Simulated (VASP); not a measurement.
## Pd3F7: relaxation of cell and atoms with PBE

Pd3F7:

```xyz
10
Lattice="2.8265 -6.8881 0.0000 2.8265 6.8881 0.0000 0.0000 0.0000 4.0541" Properties=species:S:1:pos:R:3 pbc="T T T"
Pd    0.0000    0.0000    0.0000
Pd    1.4132   -3.4441    0.0000
Pd    1.4132    3.4441    0.0000
F     0.0000    0.0000    2.0270
F     1.4175   -1.4285    0.0000
F     4.2355    1.4285    0.0000
F     1.4175    1.4285    0.0000
F     4.2355   -1.4285    0.0000
F     1.4132   -3.4441    2.0270
F     1.4132    3.4441    2.0270
```

The cell was generated, and may not be a known phase.

* Program: VASP 6.6.1
* Task: relaxation of cell and atoms
* Functional: PBE
* Potentials or basis: VASP PAW PBE potentials, release 64 (Pd, F)
* Cutoff: 600 eV
* k mesh: 4 × 4 × 4
* Occupations: gaussian, width 0.1 eV
* Spin: no spin polarisation
* Dipole correction: no
* Further INCAR settings: ALGO = Normal; EDIFF = 1e-07; IBRION = 2; EDIFFG = -0.04; NSW = 90; ISIF = 3

| Property | Result |
| --- | --- |
| Relaxed volume | 15.88 Å³/atom |
| Relaxed cell | a = 7.401 Å, b = 7.401 Å, c = 4.048 Å, α = 90.00°, β = 90.00°, γ = 134.26° |
| Space group after relaxing (to 0.1 Å) | Cmmm (No. 65) |
| Energy gained by relaxing | 1.2 meV/atom |
| Ionic steps | 7 |
| Pressure after relaxing | 0.1 GPa |
| Largest force after relaxing | 0.033 eV/Å |
| Band gap on the k mesh | zero (an odd number of electrons rules out a gap without spin polarisation) |

Forces in eV/Å, atoms in the order of the input:
```
Pd   0.000  0.000  0.000
Pd   0.000  0.000  0.000
Pd   0.000  0.000  0.000
F    0.000  0.000  0.000
F    0.000  0.033  0.000
F    0.000 -0.033  0.000
F    0.000 -0.033  0.000
F    0.000  0.033  0.000
F    0.000  0.000  0.000
F    0.000  0.000  0.000
```

Stress tensor (GPa, compression positive):
```
 0.01  0.00  0.00
 0.00  0.21  0.00
 0.00  0.00 -0.07
```

The path:
```tsv
step	energy change (eV)	largest force (eV/Å)	pressure (GPa)	volume (Å³)
1	0.0000	0.0591	-0.02	157.86
2	-0.0054	0.0502	0.22	157.81
3	-0.0066	0.0635	0.41	157.77
4	-0.0099	0.0637	-0.03	158.68
5	-0.0102	0.0687	-0.21	159.06
6	-0.0115	0.0428	-0.03	158.89
7	-0.0116	0.0326	0.05	158.80
```

Final structure:
```
Pd F
1.0
     2.87623   -6.81908    0.00000
     2.87623    6.81908    0.00000
     0.00000    0.00000    4.04839
Pd F
3 7
Direct
  0.00000 0.00000 0.00000
  0.50000 0.00000 0.00000
  0.00000 0.50000 0.00000
  0.00000 0.00000 0.50000
  0.35475 0.14915 0.00000
  0.64525 0.85085 0.00000
  0.14915 0.35475 0.00000
  0.85085 0.64525 0.00000
  0.50000 0.00000 0.50000
  0.00000 0.50000 0.50000
```

Levels at points of the mesh, in eV from the Fermi level:
| k point | band 35 | band 36 | band 37 | band 38 | band 39 | band 40 | band 41 | band 42 | band 43 | band 44 |
| --- | --- | --- | --- | --- | --- | --- | --- | --- | --- | --- |
| (0.00, 0.00, 0.00) | -1.43 | -1.22 | -1.04 | -1.03 | -0.94 | -0.65 | -0.12 | 0.03 | 1.43 | 3.70 |
| (0.50, 0.00, 0.00) | -1.70 | -1.67 | -1.29 | -1.26 | -1.04 | -0.99 | -0.21 | -0.09 | 0.58 | 4.89 |
| (0.50, 0.50, 0.00) | -1.35 | -1.28 | -1.25 | -1.19 | -0.84 | -0.64 | -0.20 | 0.47 | 0.53 | 4.50 |
| (0.00, 0.00, 0.50) | -0.74 | -0.41 | -0.34 | -0.12 | 0.02 | 0.81 | 0.99 | 2.21 | 2.33 | 5.72 |
| (0.50, 0.00, 0.50) | -1.10 | -0.48 | -0.46 | -0.42 | -0.36 | 0.13 | 1.28 | 1.77 | 2.25 | 6.55 |
| (0.50, 0.50, 0.50) | -0.74 | -0.51 | -0.41 | -0.13 | 0.44 | 0.46 | 1.34 | 1.84 | 1.95 | 5.71 |

Wall time 10 min on 1 thread of Intel(R) Xeon(R) 6975P-C (Granite Rapids), on a shared host, peak memory 0.43 GiB.

Caveat: the k points lie up to 0.39 Å⁻¹ apart in the final cell, too coarse for converged energies and pressures of a metal; an odd number of electrons without spin polarisation forces a metal; a magnetic or distorted state may lie lower.
